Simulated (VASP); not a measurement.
# AlSn (P1) in VASP: single point with PBE

Aim: the single point of AlSn with PBE.

Program: VASP 6.6.1. These are calculated values, not measurements. Logs are shortened: lines on timing, memory, paths and dates and some standing lists are left out, and cuts for length are marked.

## (1) The cell of the first run

The typed cell holds 2 atoms: a = 4.198 Å, b = 4.198 Å, c = 3.307 Å, α = 90.00°, β = 90.00°, γ = 120.00°.

## (2) Single point, PBE

INCAR reads:

```
ALGO = Normal
EDIFF = 1E-6
ENCUT = 500
GGA = PE
GGA_COMPAT = F
ISIF = 2
ISMEAR = 0
LASPH = T
LCHARG = T
LELF = T
LREAL = F
LVHAR = T
LWAVE = F
NBANDS = 16
NELM = 120
PREC = Accurate
SIGMA = 0.1
```

KPOINTS reads:

```
k-points
0
Gamma
  2 2 3
```

POSCAR reads:

```
AlSn
1.0
    4.1981056157      0.0000000000      0.0000000000
   -2.0990528078      3.6356661109      0.0000000000
    0.0000000000      0.0000000000      3.3068470000
Al Sn
1 1
Direct
   -0.0771139318     -0.0764823854     -0.1187901464
    0.3552128051      0.6443946487      0.4029646666
```

Potentials or basis: VASP PAW PBE potentials, release 64 (Al, Sn_d).

The run is started by

```bash
cat potpaw_PBE.64/Al/POTCAR potpaw_PBE.64/Sn_d/POTCAR > POTCAR
mpirun -np 1 vasp_std > vasp.out
```

OUTCAR:

```text
EDIFF = 1E-6
   ENCUT = 500
   GGA = PE
   ISIF = 2
   ISMEAR = 0
   LASPH = T
   LREAL = F
   NELM = 120
   PREC = Accurate

 ion  position               nearest neighbor table
   1  0.923  0.924  0.881-   2 2.60   2 2.69   2 3.05   2 3.08   2 3.13   2 3.15
   2  0.355  0.644  0.403-   1 2.60   1 2.69   1 3.05   1 3.08   1 3.13   1 3.15

  LATTYP: Found a hexagonal cell.
 ALAT       =     4.1981056157
 C/A-ratio  =     0.7876998110

  Lattice vectors:

 A1 = (   4.1981056157,   0.0000000000,   0.0000000000)
 A2 = (  -2.0990528078,   3.6356661109,   0.0000000000)
 A3 = (   0.0000000000,   0.0000000000,   3.3068470000)

Analysis of symmetry for initial positions (statically):
=====================================================================
 Subroutine PRICEL returns:
 Original cell was already a primitive cell.

 Routine SETGRP: Setting up the symmetry group for a
 hexagonal supercell.

 Subroutine GETGRP returns: Found  1 space group operations
 (whereof  1 operations were pure point group operations)
 out of a pool of 24 trial point group operations.

The static configuration has the point symmetry C_1 .

Analysis of symmetry for dynamics (positions and initial velocities):
=====================================================================
 Subroutine PRICEL returns:
 Original cell was already a primitive cell.

 Routine SETGRP: Setting up the symmetry group for a
 hexagonal supercell.

 Subroutine GETGRP returns: Found  1 space group operations
 (whereof  1 operations were pure point group operations)
 out of a pool of 24 trial point group operations.

The dynamic configuration has the point symmetry C_1 .

 Subroutine INISYM returns: Found  1 space group operations
 (whereof  1 operations are pure point group operations),
 and found     1 'primitive' translations

----------------------------------------------------------------------------------------

                                     Primitive cell

  volume of cell :      50.4721

  direct lattice vectors                    reciprocal lattice vectors
     4.198105616  0.000000000  0.000000000     0.238202678  0.137526380  0.000000000
    -2.099052808  3.635666111  0.000000000     0.000000000  0.275052760  0.000000000
     0.000000000  0.000000000  3.306847000     0.000000000  0.000000000  0.302402863

  length of vectors
     4.198105616  4.198105616  3.306847000     0.275052760  0.275052760  0.302402863

  position of ions in fractional coordinates (direct lattice)
     0.922886068  0.923517615  0.881209854
     0.355212805  0.644394649  0.402964667

  ion indices of the primitive-cell ions
   primitive index   ion index
                 1           1
                 2           2

----------------------------------------------------------------------------------------

 KPOINTS: k-points

Automatic generation of k-mesh.
 Grid dimensions read from file:
 generate k-points for:    2    2    3

 Generating k-lattice:

  Cartesian coordinates                     Fractional coordinates (reciprocal lattice)
     0.119101339  0.068763190  0.000000000     0.500000000  0.000000000  0.000000000
     0.000000000  0.137526380  0.000000000     0.000000000  0.500000000  0.000000000
     0.000000000  0.000000000  0.100800954     0.000000000  0.000000000  0.333333333

  Length of vectors
     0.137526380  0.137526380  0.100800954

  Shift w.r.t. Gamma in fractional coordinates (k-lattice)
     0.000000000  0.000000000  0.000000000

 Subroutine IBZKPT returns following result:
 ===========================================

 Found      8 irreducible k-points:

 Following reciprocal coordinates:
            Coordinates               Weight
  0.000000  0.000000  0.000000      1.000000
  0.500000  0.000000  0.000000      1.000000
  0.000000  0.500000  0.000000      1.000000
  0.500000  0.500000  0.000000      1.000000
  0.000000  0.000000  0.333333      2.000000
  0.500000  0.000000  0.333333      2.000000
  0.000000  0.500000  0.333333      2.000000
  0.500000  0.500000  0.333333      2.000000
   k-points           NKPTS =      8   k-points in BZ     NKDIM =      8   number of bands    NBANDS=     16
   number of dos      NEDOS =    301   number of ions     NIONS =      2
   total plane-waves  NPLWV =  24576
   dimension x,y,z NGX =    32 NGY =   32 NGZ =   24
   dimension x,y,z NGXF=    64 NGYF=   64 NGZF=   48
   ions per type =               1   1
   NGX,Y,Z   is equivalent  to a cutoff of  12.67, 12.67, 12.07 a.u.
   NGXF,Y,Z  is equivalent  to a cutoff of  25.34, 25.34, 24.13 a.u.
 SYSTEM =  unknown system
   PREC   = accura    normal or accurate (medium, high low for compatibility)
   ISTART =      0    job   : 0-new  1-cont  2-samecut
   ICHARG =      2    charge: 1-file 2-atom 10-const
   ISPIN  =      1    spin polarized calculation?
   LNONCOLLINEAR =      F non collinear calculations
   LSORBIT =      F    spin-orbit coupling
   LASPH  =      T    aspherical Exc in radial PAW
   ENCUT  =  500.0 eV  36.75 Ry    6.06 a.u.   7.65  7.65  6.03*2*pi/ulx,y,z
   NELM   =    120;   NELMIN=  2; NELMDL= -5     # of ELM steps
   EDIFF  = 0.1E-05   stopping-criterion for ELM
   LREAL  =      F    real-space projection
   EDIFFG = 0.1E-04   stopping-criterion for IOM
   NSW    =      0    number of steps for IOM
   IBRION =     -1    ionic relax: 0-MD 1-quasi-New 2-CG
   NFREE  =      0    steps in history (QN), initial steepest desc. (CG)
   ISIF   =      2    stress and relaxation
   ISYM   =      2    0-nonsym 1-usesym 2-fastsym
   POTIM  = 0.5000    time-step for ionic-motion
   TEBEG  =    0.0;   TEEND  =   0.0 temperature during run
   PSTRESS=    0.0 pullay stress
   NELECT =      17.0000    total number of electrons
   NUPDOWN=      -1.0000    fix difference up-down
   EMIN   =  10.00;   EMAX   =-10.00  energy-range for DOS
   EFERMI =   0.00;   METHOD = LEGACY
   ISMEAR =     0;   SIGMA  =   0.10  broadening in eV -4-tet -1-fermi 0-gaus
   EFERMI_NEDOS =   21; number of points for ismear=-14 and -15
   IALGO  =     38    algorithm
   IMIX   =      4    mixing-type and parameters
     AMIX     =   0.40;   BMIX     =  1.00
     AMIX_MAG =   1.60;   BMIX_MAG =  1.00
  volume/ion in A,a.u.               =      25.24       170.30
  Fermi-wavevector in a.u.,A,eV,Ry     =   1.139044  2.152482 17.652500  1.297422
  Thomas-Fermi vector in A             =   2.275748
   LORBIT       =      0    0 simple, 1 ext, 2 COOP (PROOUT), +10 PAW based schemes
   GGA     = PE    functional components
   LHFCALC =     F    Hartree Fock is set to
   AEXX    =    0.0000 exact exchange contribution
   IVDW    =     0    specifies the selected vdW correction
   LEPSILON=     F    determine dielectric tensor
   LRPA    =     F    only Hartree local field effects (RPA)
 non-spin polarized calculation
 Gauss-broadening in eV      SIGMA  =   0.10
  energy-cutoff  :      500.00
  volume of cell :       50.47
 maximum number of plane-waves:      1296
 NGX is ok and might be reduce to    32
   NGX = 15   NGY = 15   NGZ = 13

 number of electron      17.0000001 magnetization

 Free energy of the ion-electron system (eV)
  ---------------------------------------------------
  ext. energy  EPLUGINS =         0.00000000
  ---------------------------------------------------
  free energy    TOTEN  =        -5.86124410 eV

  energy without entropy =       -5.84779636  energy(sigma->0) =       -5.85452023

 E-fermi :   6.6689     XC(G=0):  -9.5110

 val. band max:        6.3433095162   @ k =   0.5000   0.0000   0.3333
 cond. band min:       6.6767041832   @ k =   0.0000   0.5000   0.0000
 fundamental gap:      0.3333946670
 Fermi energy:         6.6689200768

 k-point     1 :       0.0000    0.0000    0.0000
  band No.  band energies     occupation
      1     -14.9130      2.00000
      2     -14.7856      2.00000
      3     -14.7754      2.00000
      4     -14.7740      2.00000
      5     -14.7584      2.00000
      6      -4.0632      2.00000
      7       5.7153      2.00000
      8       6.9203      0.00038
      9       7.0952      0.00000
     10       8.7231      0.00000
     11       8.9473      0.00000
     12      10.4522      0.00000
     13      11.5863      0.00000
     14      12.6841      0.00000
     15      18.0503      0.00000
     16      19.0245      0.00000

 k-point     2 :       0.5000    0.0000    0.0000
  band No.  band energies     occupation
      1     -14.9099      2.00000
      2     -14.7875      2.00000
      3     -14.7740      2.00000
      4     -14.7618      2.00000
      5     -14.7533      2.00000
      6      -2.0320      2.00000
      7      -0.3736      2.00000
      8       4.7753      2.00000
      9       7.5205      0.00000
     10      11.1490      0.00000
     11      12.2087      0.00000
     12      13.4982      0.00000
     13      14.2415      0.00000
     14      15.1406      0.00000
     15      16.2666      0.00000
     16      16.7051      0.00000

 k-point     3 :       0.0000    0.5000    0.0000
  band No.  band energies     occupation
      1     -14.9031      2.00000
      2     -14.7907      2.00000
      3     -14.7790      2.00000
      4     -14.7650      2.00000
      5     -14.7514      2.00000
      6      -2.4573      2.00000
      7       0.5202      2.00000
      8       4.6414      2.00000
      9       6.6767      0.91234
     10      10.4106      0.00000
     11      13.3251      0.00000
     12      13.7039      0.00000
     13      14.2010      0.00000
     14      15.6654      0.00000
     15      16.6876      0.00000
     16      17.4561      0.00000

 k-point     4 :       0.5000    0.5000    0.0000
  band No.  band energies     occupation
      1     -14.9034      2.00000
      2     -14.7902      2.00000
      3     -14.7797      2.00000
      4     -14.7652      2.00000
      5     -14.7504      2.00000
      6      -2.4361      2.00000
      7       0.4618      2.00000
      8       4.6772      2.00000
      9       6.6947      0.71507
     10      10.4445      0.00000
     11      13.2913      0.00000
     12      13.6530      0.00000
     13      14.2281      0.00000
     14      15.6718      0.00000
     15      16.6222      0.00000
     16      17.4838      0.00000

 k-point     5 :       0.0000    0.0000    0.3333
  band No.  band energies     occupation
      1     -14.8319      2.00000
      2     -14.8184      2.00000
      3     -14.8040      2.00000
      4     -14.7680      2.00000
      5     -14.7354      2.00000
      6      -2.5143      2.00000
      7       2.4310      2.00000
      8       7.2784      0.00000
      9       8.4525      0.00000
     10       8.5396      0.00000
     11       9.8611      0.00000
     12      11.2987      0.00000
     13      12.5550      0.00000
     14      13.2392      0.00000
     15      13.8613      0.00000
     16      14.3017      0.00000

 k-point     6 :       0.5000    0.0000    0.3333
  band No.  band energies     occupation
      1     -14.8349      2.00000
      2     -14.8298      2.00000
      3     -14.8098      2.00000
      4     -14.7484      2.00000
      5     -14.7202      2.00000
      6      -0.5201      2.00000
      7       1.2097      2.00000
      8       4.6528      2.00000
      9       5.8248      2.00000
     10       6.3433      2.00000
     11       9.0147      0.00000
     12      11.0167      0.00000
     13      13.2214      0.00000
     14      17.2448      0.00000
     15      17.4453      0.00000
     16      18.0143      0.00000

 k-point     7 :       0.0000    0.5000    0.3333
  band No.  band energies     occupation
      1     -14.8414      2.00000
      2     -14.8200      2.00000
      3     -14.7927      2.00000
      4     -14.7658      2.00000
      5     -14.7246      2.00000
      6      -0.9299      2.00000
      7       2.0764      2.00000
      8       4.1104      2.00000
      9       6.1916      2.00000
     10       6.8187      0.03418
     11       8.0961      0.00000
     12      11.1331      0.00000
     13      12.4506      0.00000
     14      17.4410      0.00000
     15      17.9179      0.00000
     16      18.6675      0.00000

 k-point     8 :       0.5000    0.5000    0.3333
  band No.  band energies     occupation
      1     -14.8403      2.00000
      2     -14.8212      2.00000
      3     -14.7922      2.00000
      4     -14.7681      2.00000
      5     -14.7225      2.00000
      6      -0.9090      2.00000
      7       2.0200      2.00000
      8       4.1353      2.00000
      9       6.2168      2.00000
     10       6.7702      0.15193
     11       8.1079      0.00000
     12      11.1742      0.00000
     13      12.4832      0.00000
     14      17.4272      0.00000
     15      17.9378      0.00000
     16      18.6093      0.00000

------------------------ aborting loop because EDIFF is reached ----------------------------------------

  FORCE on cell =-STRESS in cart. coord.  units (eV):
  Direction    XX          YY          ZZ          XY          YZ          ZX
  --------------------------------------------------------------------------------------
  -------------------------------------------------------------------------------------
  Total        1.8348691     -0.6030848      3.0762071      1.7762384      0.2942884      0.4895066
  in kB       58.2457478    -19.1442136     97.6505514     56.3845850      9.3418354     15.5388058
  external PRESSURE =      45.5840285 kB  Pullay stress =       0.0000000 kB

 VOLUME and BASIS-vectors are now :
 -----------------------------------------------------------------------------
  energy-cutoff  :      500.00
  volume of cell :       50.47
      direct lattice vectors                 reciprocal lattice vectors
     4.198105616  0.000000000  0.000000000     0.238202678  0.137526380  0.000000000
    -2.099052808  3.635666111  0.000000000     0.000000000  0.275052760  0.000000000
     0.000000000  0.000000000  3.306847000     0.000000000  0.000000000  0.302402863

 POSITION                                       TOTAL-FORCE (eV/Angst)
 -----------------------------------------------------------------------------------
      1.93586      3.35760      2.91403         1.237575      0.670759      0.207249
      0.13860      2.34280      1.33254        -1.237575     -0.670759     -0.207249
 -----------------------------------------------------------------------------------
    total drift:                                0.000046     -0.000195      0.000435

  FREE ENERGIE OF THE ION-ELECTRON SYSTEM (eV)
  ---------------------------------------------------
  free  energy   TOTEN  =        -5.8612440990 eV

  energy  without entropy=       -5.8477963614  energy(sigma->0) =       -5.85452023
```

It took 12 s on 1 thread of AMD EPYC 7R13, shared host; peak memory 0.13 GiB.

Results:

```
Free energy   : -5.8612 eV
Pressure      : 4.6 GPa
Largest force : 1.423 eV/Å
```

Forces on the atoms (eV/Å):
```
Al   1.238  0.671  0.207
Sn  -1.238 -0.671 -0.207
```

Stress tensor (GPa, compression positive):
```
 5.82  5.64  1.55
 5.64 -1.91  0.93
 1.55  0.93  9.77
```

Caveat: the k points lie up to 0.86 Å⁻¹ apart; spin-orbit coupling is left out, which moves the levels of the heavy elements; forces of over 1 eV/Å act on the atoms, so gaps and moduli don't describe the material at rest.
